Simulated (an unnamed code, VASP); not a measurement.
**One calculation of Zr2N, two programs**

The input INCAR:

```
SYSTEM = Zr2N
PREC = Accurate
ENCUT = 600
EDIFF = 1E-7
ISMEAR = 0
SIGMA = 0.1
LREAL = .False.
LASPH = .True.
NELM = 120
ALGO = Normal
ISIF = 3
LWAVE = .False.
LCHARG = .False.
GGA = PS
IBRION = 2
NSW = 80
EDIFFG = -0.01
GGA_COMPAT = .False.
NELMIN = 4
```

File KPOINTS:

```
Automatic mesh
0
Gamma
  8 8 10
  0 0 0
```

POSCAR

```
Zr2N
1.0
    5.4130027300      0.0000000000      0.0000000000
    0.0000000000      5.4130027300      0.0000000000
    0.0000000000      0.0000000000      3.3077891900
Zr N
4 2
Direct
    0.2961254600      0.2961254600      0.0000000000
    0.7038745400      0.7038745400      0.0000000000
    0.7961254600      0.2038745400      0.5000000000
    0.2038745400      0.7961254600      0.5000000000
    0.0000000000      0.0000000000      0.0000000000
    0.5000000000      0.5000000000      0.5000000000
```

Input for the unnamed code:

```yaml
crystal:
  lattice:
    - [5.41300273, 0.0, 0.0]
    - [0.0, 5.41300273, 0.0]
    - [0.0, 0.0, 3.30778919]
  atoms:
    - { symbol: Zr, position: [0.29612546, 0.29612546, 0.0] }
    - { symbol: Zr, position: [0.70387454, 0.70387454, 0.0] }
    - { symbol: Zr, position: [0.79612546, 0.20387454, 0.5] }
    - { symbol: Zr, position: [0.20387454, 0.79612546, 0.5] }
    - { symbol: "N", position: [0.0, 0.0, 0.0] }
    - { symbol: "N", position: [0.5, 0.5, 0.5] }
basis:
  ecutwfc: 420
kpoints:
  mp_grid: { grid: [8, 8, 10] }
hamiltonian:
  xc: pbesol
scf:
  occupations: { method: gaussian, width: 0.1 }
output:
  forces: true
  stress: true
  eigenvalues: true
relax:
  adjacent_minimum: "off"
  f_tol: 0.01
  max_steps: 60
  cell: { stress_tol: 0.05 }
```

Alike in both runs: task relaxation of cell and atoms; functional PBEsol; k mesh 8 × 8 × 10; occupations gaussian, width 0.1 eV; no spin polarisation.

|  | VASP | unnamed code |
| --- | --- | --- |
| version | VASP 6.6.1 | unnamed code |
| potentials or method | VASP PAW PBE potentials, release 64 (Zr_sv, N), cutoff 600 eV | scalar-relativistic, plane waves, PAW |
| valence electrons in the cell | 58 | 58 |

The unnamed code gave:

- gap on the k mesh at the Fermi level, each at its own relaxed structure (eV): none
- relaxed volume (Å³/atom): 15.73
- relaxed length of the cell vector where the two differ most in proportion (Å): 5.370

Problem. Which values does VASP return?

Solution. gap on the k mesh at the Fermi level, each at its own relaxed structure (eV): none; relaxed volume (Å³/atom): 15.74; relaxed length of the cell vector where the two differ most in proportion (Å): 5.371.

VASP's potentials were made for PBE, not for PBEsol. A gap of «none» marks a metal or a gap that the smearing closes.

Wall times: PBEsol cell relaxation in the unnamed code, 1.9 min on one thread of Intel Xeon at 2.7 GHz. The hosts were shared with other jobs. The unnamed code was a development build.
